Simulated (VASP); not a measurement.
# SiB2 (P6_3/mmc) in VASP: a series of runs

The runs below take SiB2 through single point, relaxation of cell and atoms, with PBE.

Program: VASP 6.6.1. These are calculated values, not measurements. Logs are shortened: lines on timing, memory, paths and dates and some standing lists are left out, and cuts for length are marked.

## 1. The cell of the first run

The structure is hexagonal, space group P6_3/mmc (No. 194). The conventional cell has a = 2.983 Å, b = 2.983 Å, c = 7.272 Å, α = 90.00°, β = 90.00°, γ = 120.00°. Si (site symmetry -6m2) has 8 B at 2.01 to 2.37 Å within 2.7 Å. Within 2.4 Å of B (site symmetry 3m) lie 3 B at 1.76 Å and 4 Si at 2.01 to 2.37 Å.

## 2. Single point, PBE

INCAR reads:

```
ALGO = Normal ; EDIFF = 1E-6
ENCUT = 520 ; GGA = PE
ISIF = 2 ; ISMEAR = 0
LASPH = T ; LCHARG = F
LREAL = F ; LWAVE = F
NBANDS = 19 ; NELM = 80
PREC = Accurate ; SIGMA = 0.1
```

KPOINTS reads:

```
k-points
0
Gamma
  12 12 4
```

POSCAR reads:

```
SiB2
1.0
    2.9831853697      0.0000000000      0.0000000000
   -1.4915926848      2.5835143143      0.0000000000
    0.0000000000      0.0000000000      7.2720058080
Si B
2 4
Direct
    0.3333333333      0.6666666667      0.2500000000
    0.6666666667      0.3333333333      0.7500000000
    0.3333333333      0.6666666667      0.9740410417
    0.6666666667      0.3333333333      0.0259589583
    0.6666666667      0.3333333333      0.4740410417
    0.3333333333      0.6666666667      0.5259589583
```

Potentials or basis: VASP PAW PBE potentials, release 64 (Si, B).

Started as:

```
$ cat potpaw_PBE.64/Si/POTCAR potpaw_PBE.64/B/POTCAR > POTCAR
$ mpirun -np 1 vasp_std > vasp.out
```

OUTCAR:

```text
EDIFF = 1E-6
   ENCUT = 520
   GGA = PE
   ISIF = 2
   ISMEAR = 0
   LASPH = T
   LREAL = F
   NELM = 80
   PREC = Accurate

 ion  position               nearest neighbor table
   1  0.333  0.667  0.250-   3 2.01   6 2.01   4 2.37   5 2.37   4 2.37   5 2.37   5 2.37   4 2.37

   2  0.667  0.333  0.750-   4 2.01   5 2.01   3 2.37   6 2.37   3 2.37   6 2.37   3 2.37   6 2.37

   3  0.333  0.667  0.974-   4 1.76   4 1.76   4 1.76   1 2.01   2 2.37   2 2.37   2 2.37
   4  0.667  0.333  0.026-   3 1.76   3 1.76   3 1.76   2 2.01   1 2.37   1 2.37   1 2.37
   5  0.667  0.333  0.474-   6 1.76   6 1.76   6 1.76   2 2.01   1 2.37   1 2.37   1 2.37
   6  0.333  0.667  0.526-   5 1.76   5 1.76   5 1.76   1 2.01   2 2.37   2 2.37   2 2.37

  LATTYP: Found a hexagonal cell.
 ALAT       =     2.9831853697
 C/A-ratio  =     2.4376647465

  Lattice vectors:

 A1 = (   2.9831853697,   0.0000000000,   0.0000000000)
 A2 = (  -1.4915926848,   2.5835143143,   0.0000000000)
 A3 = (   0.0000000000,   0.0000000000,   7.2720058080)

Analysis of symmetry for initial positions (statically):
=====================================================================
 Subroutine PRICEL returns:
 Original cell was already a primitive cell.

 Routine SETGRP: Setting up the symmetry group for a
 hexagonal supercell.

 Subroutine GETGRP returns: Found 24 space group operations
 (whereof 12 operations were pure point group operations)
 out of a pool of 24 trial point group operations.

The static configuration has the point symmetry D_3d.
 The point group associated with its full space group is D_6h.

Analysis of symmetry for dynamics (positions and initial velocities):
=====================================================================
 Subroutine PRICEL returns:
 Original cell was already a primitive cell.

 Routine SETGRP: Setting up the symmetry group for a
 hexagonal supercell.

 Subroutine GETGRP returns: Found 24 space group operations
 (whereof 12 operations were pure point group operations)
 out of a pool of 24 trial point group operations.

The dynamic configuration has the point symmetry D_3d.
 The point group associated with its full space group is D_6h.

 Subroutine INISYM returns: Found 24 space group operations
 (whereof 12 operations are pure point group operations),
 and found     1 'primitive' translations

----------------------------------------------------------------------------------------

                                     Primitive cell

  volume of cell :      56.0461

  direct lattice vectors                    reciprocal lattice vectors
     2.983185370  0.000000000  0.000000000     0.335212156  0.193534829  0.000000000
    -1.491592685  2.583514314  0.000000000     0.000000000  0.387069657  0.000000000
     0.000000000  0.000000000  7.272005808     0.000000000  0.000000000  0.137513642

  length of vectors
     2.983185370  2.983185370  7.272005808     0.387069657  0.387069657  0.137513642

  position of ions in fractional coordinates (direct lattice)
     0.333333333  0.666666667  0.250000000
     0.666666667  0.333333333  0.750000000
     0.333333333  0.666666667  0.974041042
     0.666666667  0.333333333  0.025958958
     0.666666667  0.333333333  0.474041042
     0.333333333  0.666666667  0.525958958

  ion indices of the primitive-cell ions
   primitive index   ion index
                 1           1
                 2           2
                 3           3
                 4           4
                 5           5
                 6           6

----------------------------------------------------------------------------------------

 KPOINTS: k-points

Automatic generation of k-mesh.
 Grid dimensions read from file:
 generate k-points for:   12   12    4

 Generating k-lattice:

  Cartesian coordinates                     Fractional coordinates (reciprocal lattice)
     0.027934346  0.016127902  0.000000000     0.083333333  0.000000000  0.000000000
     0.000000000  0.032255805  0.000000000     0.000000000  0.083333333  0.000000000
     0.000000000  0.000000000  0.034378410     0.000000000  0.000000000  0.250000000

  Length of vectors
     0.032255805  0.032255805  0.034378410

  Shift w.r.t. Gamma in fractional coordinates (k-lattice)
     0.000000000  0.000000000  0.000000000

 Subroutine IBZKPT returns following result:
 ===========================================

 Found     57 irreducible k-points:

 Following reciprocal coordinates:
            Coordinates               Weight
  0.000000  0.000000  0.000000      1.000000
  0.083333  0.000000  0.000000      6.000000
  0.166667  0.000000  0.000000      6.000000
  0.250000  0.000000  0.000000      6.000000
  0.333333 -0.000000  0.000000      6.000000
  0.416667  0.000000  0.000000      6.000000
[... 16 lines left out ...]
  0.250000  0.000000  0.250000     12.000000
  0.333333 -0.000000  0.250000     12.000000
 [... further k-points ...]
   k-points           NKPTS =     57   k-points in BZ     NKDIM =     57   number of bands    NBANDS=     19
   number of dos      NEDOS =    301   number of ions     NIONS =      6
   total plane-waves  NPLWV =  31104
   dimension x,y,z NGX =    24 NGY =   24 NGZ =   54
   dimension x,y,z NGXF=    48 NGYF=   48 NGZF=  108
   ions per type =               2   4
   NGX,Y,Z   is equivalent  to a cutoff of  13.37, 13.37, 12.34 a.u.
   NGXF,Y,Z  is equivalent  to a cutoff of  26.75, 26.75, 24.69 a.u.
 SYSTEM =  unknown system
   PREC   = accura    normal or accurate (medium, high low for compatibility)
   ISTART =      0    job   : 0-new  1-cont  2-samecut
   ICHARG =      2    charge: 1-file 2-atom 10-const
   ISPIN  =      1    spin polarized calculation?
   LNONCOLLINEAR =      F non collinear calculations
   LSORBIT =      F    spin-orbit coupling
   LASPH  =      T    aspherical Exc in radial PAW
   ENCUT  =  520.0 eV  38.22 Ry    6.18 a.u.   5.55  5.55 13.52*2*pi/ulx,y,z
   NELM   =     80;   NELMIN=  2; NELMDL= -5     # of ELM steps
   EDIFF  = 0.1E-05   stopping-criterion for ELM
   LREAL  =      F    real-space projection
   EDIFFG = 0.1E-04   stopping-criterion for IOM
   NSW    =      0    number of steps for IOM
   IBRION =     -1    ionic relax: 0-MD 1-quasi-New 2-CG
   NFREE  =      0    steps in history (QN), initial steepest desc. (CG)
   ISIF   =      2    stress and relaxation
   ISYM   =      2    0-nonsym 1-usesym 2-fastsym
   POTIM  = 0.5000    time-step for ionic-motion
   TEBEG  =    0.0;   TEEND  =   0.0 temperature during run
   PSTRESS=    0.0 pullay stress
   NELECT =      20.0000    total number of electrons
   NUPDOWN=      -1.0000    fix difference up-down
   EMIN   =  10.00;   EMAX   =-10.00  energy-range for DOS
   EFERMI =   0.00;   METHOD = LEGACY
   ISMEAR =     0;   SIGMA  =   0.10  broadening in eV -4-tet -1-fermi 0-gaus
   EFERMI_NEDOS =   21; number of points for ismear=-14 and -15
   IALGO  =     38    algorithm
   IMIX   =      4    mixing-type and parameters
     AMIX     =   0.40;   BMIX     =  1.00
     AMIX_MAG =   1.60;   BMIX_MAG =  1.00
  volume/ion in A,a.u.               =       9.34        63.04
  Fermi-wavevector in a.u.,A,eV,Ry     =   1.161189  2.194330 18.345562  1.348361
  Thomas-Fermi vector in A             =   2.297764
   LORBIT       =      0    0 simple, 1 ext, 2 COOP (PROOUT), +10 PAW based schemes
   GGA     = PE    functional components
   LHFCALC =     F    Hartree Fock is set to
   AEXX    =    0.0000 exact exchange contribution
   IVDW    =     0    specifies the selected vdW correction
   LEPSILON=     F    determine dielectric tensor
   LRPA    =     F    only Hartree local field effects (RPA)
 non-spin polarized calculation
 Gauss-broadening in eV      SIGMA  =   0.10
  energy-cutoff  :      520.00
  volume of cell :       56.05
 maximum number of plane-waves:      1547
 NGX is ok and might be reduce to    24

 number of electron      20.0000000 magnetization

 Free energy of the ion-electron system (eV)
  ---------------------------------------------------
  ext. energy  EPLUGINS =         0.00000000
  ---------------------------------------------------
  free energy    TOTEN  =       -34.71909342 eV

  energy without entropy =      -34.71543134  energy(sigma->0) =      -34.71726238

 E-fermi :   8.6179     XC(G=0): -11.5808

 val. band max:        8.6132514155   @ k =   0.4167   0.0833   0.0000
 cond. band min:       8.6374378305   @ k =   0.2500   0.2500   0.5000
 fundamental gap:      0.0241864150
 Fermi energy:         8.6179329601

 k-point     1 :       0.0000    0.0000    0.0000
  band No.  band energies     occupation
      1      -6.7914      2.00000
      2      -4.6750      2.00000
      3      -3.9676      2.00000
      4       1.7520      2.00000
      5       4.3043      2.00000
      6       7.8937      2.00000
[... 11 lines left out ...]
     18      15.5983      0.00000
     19      15.8274      0.00000

 k-point     2 :       0.0833    0.0000    0.0000
  band No.  band energies     occupation
      1      -6.6599      2.00000
      2      -4.5564      2.00000
      3      -3.8255      2.00000
      4       1.8629      2.00000
      5       4.4203      2.00000
      6       7.1125      2.00000
[... 11 lines left out ...]
     18      16.0190      0.00000
     19      16.1099      0.00000

 k-point     3 :       0.1667    0.0000    0.0000
  band No.  band energies     occupation
      1      -6.2672      2.00000
      2      -4.2019      2.00000
      3      -3.4020      2.00000
      4       2.1740      2.00000
      5       4.7589      2.00000
      6       5.4157      2.00000
[... 434 lines left out ...]
      1      -5.4689      2.00000
      2      -4.3012      2.00000
      3      -1.7437      2.00000
      4       1.4915      2.00000
      5       3.5981      2.00000
      6       4.4345      2.00000
[... 11 lines left out ...]
     18      15.9588      0.00000
     19      18.3821      0.00000

 k-point    24 :       0.3333   -0.0000    0.2500
  band No.  band energies     occupation
      1      -4.5811      2.00000
      2      -3.4433      2.00000
      3      -0.8988      2.00000
      4       1.7552      2.00000
      5       1.7857      2.00000
      6       3.2082      2.00000
[... 11 lines left out ...]
     18      15.4967      0.00000
     19      18.9138      0.00000

 [... further k-points ...]

------------------------ aborting loop because EDIFF is reached ----------------------------------------

  FORCE on cell =-STRESS in cart. coord.  units (eV):
  Direction    XX          YY          ZZ          XY          YZ          ZX
  --------------------------------------------------------------------------------------
  -------------------------------------------------------------------------------------
  Total        0.0104978      0.0104978     -0.0387191      0.0000000      0.0000000      0.0000000
  in kB        0.3000982      0.3000982     -1.1068535      0.0000000      0.0000000      0.0000000
  external PRESSURE =      -0.1688857 kB  Pullay stress =       0.0000000 kB

 VOLUME and BASIS-vectors are now :
 -----------------------------------------------------------------------------
  energy-cutoff  :      520.00
  volume of cell :       56.05
      direct lattice vectors                 reciprocal lattice vectors
     2.983185370  0.000000000  0.000000000     0.335212156  0.193534829  0.000000000
    -1.491592685  2.583514314  0.000000000     0.000000000  0.387069657  0.000000000
     0.000000000  0.000000000  7.272005808     0.000000000  0.000000000  0.137513642

 POSITION                                       TOTAL-FORCE (eV/Angst)
 -----------------------------------------------------------------------------------
     -0.00000      1.72234      1.81800        -0.000000      0.000000      0.000000
      1.49159      0.86117      5.45400         0.000000      0.000000      0.000000
     -0.00000      1.72234      7.08323         0.000000     -0.000000     -0.001285
      1.49159      0.86117      0.18877        -0.000000      0.000000      0.001285
      1.49159      0.86117      3.44723        -0.000000      0.000000     -0.001285
     -0.00000      1.72234      3.82478         0.000000     -0.000000      0.001285
 -----------------------------------------------------------------------------------
    total drift:                               -0.000000      0.000000      0.000000

  FREE ENERGIE OF THE ION-ELECTRON SYSTEM (eV)
  ---------------------------------------------------
  free  energy   TOTEN  =       -34.7190934201 eV

  energy  without entropy=      -34.7154313425  energy(sigma->0) =      -34.71726238
```

It used 40 s of CPU time on 1 thread of Intel Xeon 8481C (shared host).

Results:

* Free energy: -34.7191 eV
* Pressure: 0.0 GPa
* Band gap on the k mesh: zero (bands 10 and 11 overlap by 6.02 eV)

## 3. Single point, PBE

This run uses another cell than the first one, of 9.48 Å³/atom.

INCAR reads:

```
SYSTEM = SiB2
ALGO     = Normal         ! electronic algorithm
EDIFF    = 1E-6           ! SCF threshold, eV
ENCUT    = 520            ! plane-wave cutoff, eV
GGA      = PE             ! functional
ISIF     = 2              ! what is computed and relaxed
ISMEAR   = 0              ! smearing method
LASPH    = .TRUE.         ! aspherical terms in the spheres
LCHARG   = .FALSE.        ! write CHGCAR
LREAL    = .FALSE.        ! projectors in reciprocal space
LWAVE    = .FALSE.        ! write WAVECAR
NBANDS   = 19             ! bands
NELM     = 100            ! most SCF steps
PREC     = Accurate       ! precision mode
SIGMA    = 0.2            ! smearing width, eV
```

KPOINTS reads:

```
k-points
0
G
  6 6 2
  0 0 0
```

POSCAR reads:

```
SiB2
1.0
    2.9746487628      0.0000000000      0.0000000000
   -1.4873243814      2.5761213959      0.0000000000
    0.0000000000      0.0000000000      7.4215090360
Si B
2 4
Direct
    0.3333333333      0.6666666667      0.2500000000
    0.6666666667      0.3333333333      0.7500000000
    0.3333333333      0.6666666667      0.9761933612
    0.6666666667      0.3333333333      0.0238066388
    0.6666666667      0.3333333333      0.4761933612
    0.3333333333      0.6666666667      0.5238066388
```

Potentials or basis: VASP PAW PBE potentials, release 64 (Si, B).

Started as:

```
$ cat potpaw_PBE.64/Si/POTCAR potpaw_PBE.64/B/POTCAR > POTCAR
$ mpirun -np 1 vasp_std > vasp.out
```

Wall time 12 s (1 thread of Intel Xeon (Emerald Rapids), shared host); peak memory 0.17 GiB.

Results (log left out):

| Quantity | Value |
| --- | --- |
| Free energy | -34.6293 eV |
| Pressure | 0.0 GPa |
| Band gap on the k mesh | zero (bands 10 and 11 overlap by 4.76 eV) |

Stress tensor (GPa, compression positive):
```
 0.10  0.00  0.00
 0.00  0.10  0.00
 0.00  0.00 -0.06
```

Levels at points of the mesh, in eV from the Fermi level:
| k point | band 7 | band 8 | band 9 | band 10 | band 11 | band 12 | band 13 | band 14 |
| --- | --- | --- | --- | --- | --- | --- | --- | --- |
| (0.00, 0.00, 0.00) | -0.54 | -0.01 | -0.01 | 3.46 | 5.54 | 5.54 | 6.48 | 6.48 |
| (0.50, 0.00, 0.00) | -3.29 | -3.14 | -2.58 | -0.30 | -0.25 | -0.11 | 2.83 | 2.88 |
| (0.00, 0.00, 0.50) | -0.30 | -0.30 | -0.30 | -0.30 | 6.10 | 6.10 | 6.10 | 6.10 |
| (0.50, 0.00, 0.50) | -3.79 | -3.79 | -2.97 | -2.97 | 2.22 | 2.22 | 4.01 | 4.01 |

Caveat: the k points lie up to 0.42 Å⁻¹ apart, too coarse for converged energies and pressures of a metal.

## 4. Single point, PBE

This run uses another cell than the first one, of 9.48 Å³/atom.

INCAR is that of step 3.

KPOINTS is that of step 3.

POSCAR is that of step 3.

Started as:

```
$ cat potpaw_PBE.64/Si/POTCAR potpaw_PBE.64/B/POTCAR > POTCAR
$ mpirun -np 1 vasp_std > vasp.out
```

It took 16 s on 1 thread of Oxide Virtual Turin-like, shared host; peak memory 0.14 GiB.

The run converged. Its results:

| Item | Value |
| --- | --- |
| Free energy | -34.6293 eV |
| Pressure | 0.0 GPa |
| Band gap on the k mesh | zero (bands 10 and 11 overlap by 4.76 eV) |

Stress tensor (GPa, compression positive):
```
 0.10  0.00  0.00
 0.00  0.10  0.00
 0.00  0.00 -0.06
```

Levels at points of the mesh, in eV from the Fermi level:
```csv
k point,band 7,band 8,band 9,band 10,band 11,band 12,band 13,band 14
"(0.00, 0.00, 0.00)",-0.54,-0.01,-0.01,3.46,5.54,5.54,6.48,6.48
"(0.50, 0.00, 0.00)",-3.29,-3.14,-2.58,-0.30,-0.25,-0.11,2.83,2.88
"(0.00, 0.00, 0.50)",-0.30,-0.30,-0.30,-0.30,6.10,6.10,6.10,6.10
"(0.50, 0.00, 0.50)",-3.79,-3.79,-2.97,-2.97,2.22,2.22,4.01,4.01
```

Caveat: the k points lie up to 0.42 Å⁻¹ apart, too coarse for converged energies and pressures of a metal.

(Continued in part 2 of 2.)

The gap in the log of VASP goes by the Fermi energy; the results here count the filled bands.